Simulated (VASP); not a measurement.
# Al in VASP: single point with PBE

Aim: the single point of Al with PBE.

Program: VASP 6.6.1. These are calculated values, not measurements. Logs are shortened: lines on timing, memory, paths and dates and some standing lists are left out, and cuts for length are marked.

## 1. The cell of the first run

The cell holds a slab with vacuum, 12 atoms: a = 5.058 Å, b = 5.058 Å, c = 29.164 Å, α = 90.00°, β = 90.00°, γ = 120.00°.

## 2. Single point, PBE

INCAR reads:

```
SYSTEM = Al
PREC     = Accurate       ! precision mode
ENCUT    = 400            ! plane-wave cutoff, eV
EDIFF    = 1E-6           ! SCF threshold, eV
ISMEAR   = 1              ! smearing method
SIGMA    = 0.1            ! smearing width, eV
LREAL    = .FALSE.        ! projectors in reciprocal space
LASPH    = .TRUE.         ! aspherical terms in the spheres
NELM     = 120            ! most SCF steps
ALGO     = Normal         ! electronic algorithm
ISIF     = 2              ! what is computed and relaxed
LWAVE    = .FALSE.        ! write WAVECAR
LCHARG   = .TRUE.         ! write CHGCAR
LDIPOL   = .TRUE.       
IDIPOL   = 3            
DIPOL    = 0.5 0.5 0.679
GGA      = PE             ! functional
LELF     = .TRUE.         ! ELF
LVHAR    = .TRUE.       
LVACPOTAV= .TRUE.       
NBANDS   = 30             ! bands
GGA_COMPAT= .FALSE.      
NELMDL   = -8
```

KPOINTS reads:

```
regular mesh
0
G
  9 9 1
  0 0 0
```

POSCAR reads:

```
Al
1.0
    2.5288423355      4.3800833902      0.0000000000
   -5.0576846709      0.0000000000      0.0000000000
    0.0000000000      0.0000000000     29.1636432292
Al
12
Direct
    0.9705493954      0.7030418401      0.5668088048
    0.3232621289      0.4064983245      0.5649299401
    0.6385945938      0.0484994611      0.5443565649
    0.3119788138      0.7458059553      0.6422287346
    0.6277659543      0.3924140781      0.6430622499
    0.9555123037      0.0739290894      0.6388000765
    0.6399015351      0.7372549688      0.7188386788
    0.9758008416      0.4082942846      0.7188035112
    0.2984593351      0.0715002502      0.7187085900
    0.9703499194      0.7401242020      0.7978701891
    0.3025988827      0.4075794548      0.7976251230
    0.6360795824      0.0743274206      0.7968180744
```

Potentials or basis: VASP PAW PBE potentials, release 64 (Al).

Command:

```
$ cat potpaw_PBE.64/Al/POTCAR > POTCAR
$ mpirun -np 1 vasp_std > vasp.out
```

OUTCAR:

```text
SYSTEM = Al
   PREC = Accurate
   ENCUT = 400
   EDIFF = 1E-6
   ISMEAR = 1
   LREAL = .FALSE.
   LASPH = .TRUE.
   NELM = 120
   ISIF = 2
   GGA = PE
   NELMDL = -8

 ion  position               nearest neighbor table
   1  0.971  0.703  0.567-   4 2.74   5 2.77   2 2.84   6 2.84   2 2.85   3 2.94   3 3.00   3 3.04
                             2 3.08
   2  0.323  0.406  0.565-   5 2.77   6 2.79   1 2.84   1 2.85   4 2.85   3 2.88   3 3.01   3 3.06
                             1 3.08
   3  0.639  0.048  0.544-   2 2.88   1 2.94   1 3.00   2 3.01   1 3.04   2 3.06   6 3.16   4 3.27
[... 5 lines left out ...]
   6  0.956  0.074  0.639-   2 2.79   4 2.82   5 2.83   1 2.84   8 2.85   7 2.86   9 2.91   4 2.95
                             5 2.95   5 2.99   4 3.00   3 3.16
   7  0.640  0.737  0.719-   4 2.80   5 2.80  10 2.84  12 2.85  11 2.85   6 2.86   9 2.88   8 2.91
                             8 2.91   9 2.92   8 2.94   9 2.96
   8  0.976  0.408  0.719-   5 2.80   4 2.81  11 2.83  12 2.84   6 2.85  10 2.86   9 2.89   9 2.91
                             7 2.91   7 2.91   7 2.94   9 2.97
   9  0.298  0.072  0.719-   5 2.75   4 2.79  12 2.84  10 2.85  11 2.85   7 2.88   8 2.89   8 2.91
                             6 2.91   7 2.92   7 2.96   8 2.97
  10  0.970  0.740  0.798-   7 2.84   9 2.85   8 2.86  11 2.91  12 2.92  12 2.92  11 2.92  11 2.92
                            12 2.93
  11  0.303  0.408  0.798-   8 2.83   7 2.85   9 2.85  10 2.91  12 2.92  12 2.92  12 2.92  10 2.92
                            10 2.92
  12  0.636  0.074  0.797-   8 2.84   9 2.84   7 2.85  10 2.92  10 2.92  11 2.92  11 2.92  11 2.92
                            10 2.93

  LATTYP: Found a hexagonal cell.
 ALAT       =     5.0576846544
 C/A-ratio  =     5.7662043449

  Lattice vectors:

 A1 = (   2.5288423355,   4.3800833902,   0.0000000000)
 A2 = (  -5.0576846709,   0.0000000000,   0.0000000000)
 A3 = (   0.0000000000,   0.0000000000,  29.1636432292)

Analysis of symmetry for initial positions (statically):
=====================================================================
 Subroutine PRICEL returns:
 Original cell was already a primitive cell.

 Routine SETGRP: Setting up the symmetry group for a
 hexagonal supercell.

 Subroutine GETGRP returns: Found  1 space group operations
 (whereof  1 operations were pure point group operations)
 out of a pool of 24 trial point group operations.

The static configuration has the point symmetry C_1 .

Analysis of symmetry for dynamics (positions and initial velocities):
=====================================================================
 Subroutine PRICEL returns:
 Original cell was already a primitive cell.

 Routine SETGRP: Setting up the symmetry group for a
 hexagonal supercell.

 Subroutine GETGRP returns: Found  1 space group operations
 (whereof  1 operations were pure point group operations)
 out of a pool of 24 trial point group operations.

The dynamic configuration has the point symmetry C_1 .

 Subroutine INISYM returns: Found  1 space group operations
 (whereof  1 operations are pure point group operations),
 and found     1 'primitive' translations

----------------------------------------------------------------------------------------

                                     Primitive cell

  volume of cell :     646.0645

  direct lattice vectors                    reciprocal lattice vectors
     2.528842335  4.380083390  0.000000000     0.000000000  0.228306156  0.000000000
    -5.057684671  0.000000000  0.000000000    -0.197718930  0.114153078  0.000000000
     0.000000000  0.000000000 29.163643229     0.000000000  0.000000000  0.034289269

  length of vectors
     5.057684654  5.057684671 29.163643229     0.228306156  0.228306155  0.034289269

  position of ions in fractional coordinates (direct lattice)
     0.970549395  0.703041840  0.566808805
     0.323262129  0.406498324  0.564929940
     0.638594594  0.048499461  0.544356565
     0.311978814  0.745805955  0.642228735
     0.627765954  0.392414078  0.643062250
     0.955512304  0.073929089  0.638800076
     0.639901535  0.737254969  0.718838679
     0.975800842  0.408294285  0.718803511
     0.298459335  0.071500250  0.718708590
     0.970349919  0.740124202  0.797870189
[... 30 lines left out ...]
    -0.021968770  0.012683675  0.000000000     0.000000000  0.111111111  0.000000000
     0.000000000  0.000000000  0.034289269     0.000000000  0.000000000  1.000000000

  Length of vectors
     0.025367351  0.025367351  0.034289269

  Shift w.r.t. Gamma in fractional coordinates (k-lattice)
     0.000000000  0.000000000  0.000000000

 Subroutine IBZKPT returns following result:
 ===========================================

 Found     41 irreducible k-points:

 Following reciprocal coordinates:
            Coordinates               Weight
  0.000000  0.000000  0.000000      1.000000
  0.111111  0.000000  0.000000      2.000000
 -0.000000  0.111111  0.000000      2.000000
 -0.111111  0.111111  0.000000      2.000000
  0.222222  0.000000  0.000000      2.000000
 -0.000000  0.222222  0.000000      2.000000
[... 16 lines left out ...]
  0.333333  0.111111  0.000000      2.000000
 -0.111111  0.444444  0.000000      2.000000
 [... further k-points ...]
   k-points           NKPTS =     41   k-points in BZ     NKDIM =     41   number of bands    NBANDS=     30
   number of dos      NEDOS =    301   number of ions     NIONS =     12
   total plane-waves  NPLWV = 248832
   dimension x,y,z NGX =    36 NGY =   36 NGZ =  192
   dimension x,y,z NGXF=    72 NGYF=   72 NGZF=  384
   ions per type =              12
   NGX,Y,Z   is equivalent  to a cutoff of  11.83, 11.83, 10.94 a.u.
   NGXF,Y,Z  is equivalent  to a cutoff of  23.67, 23.67, 21.89 a.u.
 SYSTEM =  Al
   PREC   = accura    normal or accurate (medium, high low for compatibility)
   ISTART =      0    job   : 0-new  1-cont  2-samecut
   ICHARG =      2    charge: 1-file 2-atom 10-const
   ISPIN  =      1    spin polarized calculation?
   LNONCOLLINEAR =      F non collinear calculations
   LSORBIT =      F    spin-orbit coupling
   LASPH  =      T    aspherical Exc in radial PAW
   ENCUT  =  400.0 eV  29.40 Ry    5.42 a.u.   8.25  8.25 47.56*2*pi/ulx,y,z
   NELM   =    120;   NELMIN=  2; NELMDL= -8     # of ELM steps
   EDIFF  = 0.1E-05   stopping-criterion for ELM
   LREAL  =      F    real-space projection
   EDIFFG = 0.1E-04   stopping-criterion for IOM
   NSW    =      0    number of steps for IOM
   IBRION =     -1    ionic relax: 0-MD 1-quasi-New 2-CG
   NFREE  =      0    steps in history (QN), initial steepest desc. (CG)
   ISIF   =      2    stress and relaxation
   ISYM   =      2    0-nonsym 1-usesym 2-fastsym
   POTIM  = 0.5000    time-step for ionic-motion
   TEBEG  =    0.0;   TEEND  =   0.0 temperature during run
   PSTRESS=    0.0 pullay stress
   NELECT =      36.0000    total number of electrons
   NUPDOWN=      -1.0000    fix difference up-down
   EMIN   =  10.00;   EMAX   =-10.00  energy-range for DOS
   EFERMI =   0.00;   METHOD = LEGACY
   ISMEAR =     1;   SIGMA  =   0.10  broadening in eV -4-tet -1-fermi 0-gaus
   EFERMI_NEDOS =   21; number of points for ismear=-14 and -15
   IALGO  =     38    algorithm
   IMIX   =      4    mixing-type and parameters
     AMIX     =   0.40;   BMIX     =  1.00
     AMIX_MAG =   1.60;   BMIX_MAG =  1.00
  volume/ion in A,a.u.               =      53.84       363.32
  Fermi-wavevector in a.u.,A,eV,Ry     =   0.625293  1.181633  5.319763  0.390992
  Thomas-Fermi vector in A             =   1.686148
   LORBIT       =      0    0 simple, 1 ext, 2 COOP (PROOUT), +10 PAW based schemes
   GGA     = PE    functional components
   LHFCALC =     F    Hartree Fock is set to
   AEXX    =    0.0000 exact exchange contribution
   IVDW    =     0    specifies the selected vdW correction
   LEPSILON=     F    determine dielectric tensor
   LRPA    =     F    only Hartree local field effects (RPA)
 non-spin polarized calculation
 Methfessel and Paxton  Order N= 1 SIGMA  =   0.10
  energy-cutoff  :      400.00
  volume of cell :      646.06
 maximum number of plane-waves:     11762
 NGX is ok and might be reduce to    36

 dipolmoment           0.000000      0.000000     -0.242900 electrons x Angstroem

 number of electron      36.0000000 magnetization

 dipolmoment           0.000000      0.000000      0.002526 electrons x Angstroem

 Free energy of the ion-electron system (eV)
  ---------------------------------------------------
  ext. energy  EPLUGINS =         0.00000000
  ---------------------------------------------------
  free energy    TOTEN  =       -42.22363230 eV

  energy without entropy =      -42.22636023  energy(sigma->0) =      -42.22454161

 E-fermi :  -0.2407     XC(G=0):  -3.8643

 val. band max:       -0.2413283251   @ k =  -0.0000   0.2222   0.0000
 cond. band min:      -0.2299722713   @ k =   0.3333   0.0000   0.0000
 fundamental gap:      0.0113560538
 Fermi energy:        -0.2406512266

 k-point     1 :       0.0000    0.0000    0.0000
  band No.  band energies     occupation
      1     -10.8440      2.00000
      2      -9.6633      2.00000
      3      -8.0720      2.00000
      4      -5.8445      2.00000
      5      -3.6163      2.00000
      6      -3.4382      2.00000
[... 781 lines left out ...]
     29       3.3061      0.00000
     30       3.4509      0.00000

 [... further k-points ...]

------------------------ aborting loop because EDIFF is reached ----------------------------------------

  FORCE on cell =-STRESS in cart. coord.  units (eV):
  Direction    XX          YY          ZZ          XY          YZ          ZX
  --------------------------------------------------------------------------------------
  -------------------------------------------------------------------------------------
  Total       -5.9711573     -5.6218199     -1.0926145      0.0316891     -0.0281054      0.3098355
  in kB      -14.8078903    -13.9415676     -2.7095779      0.0785860     -0.0696986      0.7683620
  external PRESSURE =     -10.4863452 kB  Pullay stress =       0.0000000 kB

 VOLUME and BASIS-vectors are now :
 -----------------------------------------------------------------------------
  energy-cutoff  :      400.00
  volume of cell :      646.06
      direct lattice vectors                 reciprocal lattice vectors
     2.528842335  4.380083390  0.000000000     0.000000000  0.228306156  0.000000000
    -5.057684671  0.000000000  0.000000000    -0.197718930  0.114153078  0.000000000
     0.000000000  0.000000000 29.163643229     0.000000000  0.000000000  0.034289269

 POSITION                                       TOTAL-FORCE (eV/Angst)
 -----------------------------------------------------------------------------------
     -1.10140      4.25109     16.53021        -0.216277      0.044869     -0.304568
     -1.23846      1.41592     16.47542         0.156589     -0.143523     -0.195957
      1.36961      2.79710     15.87542        -0.045076      0.057981      0.700373
     -2.98311      1.36649     18.72973         0.023022     -0.042648     -0.115915
     -0.39719      2.74967     18.75404        -0.039732      0.069323     -0.137050
      2.04243      4.18522     18.62974         0.105908      0.059282      0.056118
     -2.11059      2.80282     20.96395        -0.035689      0.020109      0.014092
      0.40262      4.27409     20.96293         0.021613     -0.043571     -0.002245
      0.39313      1.30728     20.96016         0.014195     -0.029550      0.055933
     -1.28945      4.25021     23.26880        -0.011224     -0.003215     -0.052184
     -1.29618      1.32541     23.26165         0.020374      0.013504     -0.031166
      1.23262      2.78608     23.23812         0.006299     -0.002560      0.012569
 -----------------------------------------------------------------------------------
    total drift:                               -0.000010     -0.000009      0.000001

  FREE ENERGIE OF THE ION-ELECTRON SYSTEM (eV)
  ---------------------------------------------------
  free  energy   TOTEN  =       -42.2236322982 eV

  energy  without entropy=      -42.2263602257  energy(sigma->0) =      -42.22454161

 vacuum level on the upper side and lower side of the slab         3.752         3.731
```

Wall time 31 min (1 thread of Oxide Virtual Turin-like, shared host); peak memory 0.72 GiB.

What came out:

```yaml
Free_energy: -42.2236 eV
Largest_force: 0.704 eV/Å
Band_gap_on_the_k_mesh: zero (bands 18 and 19 overlap by 1.74 eV)
```

Forces in eV/Å, atoms in the order of the input:
```
Al  -0.216  0.045 -0.305
Al   0.157 -0.144 -0.196
Al  -0.045  0.058  0.700
Al   0.023 -0.043 -0.116
Al  -0.040  0.069 -0.137
Al   0.106  0.059  0.056
Al  -0.036  0.020  0.014
Al   0.022 -0.044 -0.002
Al   0.014 -0.030  0.056
Al  -0.011 -0.003 -0.052
Al   0.020  0.014 -0.031
Al   0.006 -0.003  0.013
```

Levels at points of the mesh, in eV from the Fermi level:
| k point | band 14 | band 15 | band 16 | band 17 | band 18 | band 19 | band 20 | band 21 | band 22 | band 23 |
| --- | --- | --- | --- | --- | --- | --- | --- | --- | --- | --- |
| (0.00, 0.00, 0.00) | -2.08 | -2.00 | -1.86 | -1.79 | -0.67 | -0.66 | -0.54 | -0.44 | -0.36 | 0.21 |
